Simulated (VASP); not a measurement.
Here is a VASP 6.6.1 calculation.

File INCAR:

```
SYSTEM = Al5Cu
  PREC = Accurate
  ENCUT = 520
  EDIFF = 1E-7
  ISMEAR = 0
  SIGMA = 0.1
  LREAL = .FALSE.
  LASPH = .TRUE.
  NELM = 60
  ALGO = Normal
  ISIF = 2
  LWAVE = .FALSE.
  LCHARG = .FALSE.
  GGA = PE
  NBANDS = 22
```

File KPOINTS:

```
Automatic mesh
0
G
  8 8 2
  0 0 0
```

POSCAR

```
Al5Cu
1.0
    2.4952040051     -1.3961923342      0.0000000000
    2.4952040051      1.3961923342      0.0000000000
   -1.9970323259      0.0000000000     13.4750205835
Al Cu
5 1
Direct
    0.3142737156      0.3142737156      0.6494869839
    0.4019053773      0.4019053773      0.0023589466
    0.1970094869      0.1970094869      0.3486679813
    0.7008487919      0.7008487919      0.8245503874
    0.7947591169      0.7947591169      0.1762989229
    0.5907445329      0.5907445329      0.4986367778
```

Potentials or basis: VASP PAW PBE potentials, release 64 (Al, Cu).

Command:

```sh
$ cat potpaw_PBE.64/Al/POTCAR potpaw_PBE.64/Cu/POTCAR > POTCAR
$ mpirun -np 1 vasp_std > vasp.out
```

Problem. Predict the pressure.

Solution. 0.1 GPa.

Problem. Estimate the band gap on the k mesh.

Solution. Zero (band 13 reaches 10.65 eV, above the bottom of band 14 at 6.80 eV).

Forces on the atoms (eV/Å):
```
Al  -0.009  0.000  0.008
Al   0.028  0.000 -0.007
Al   0.013  0.000 -0.033
Al  -0.034  0.000  0.060
Al  -0.006  0.000 -0.032
Cu   0.008  0.000  0.005
```

Run time: the PBE single point behind this (6 atoms in its input) took 2.3 min (wall time) on one MPI rank of AMD EPYC 7R13 (Zen 3). The host was shared, so the time is rough.
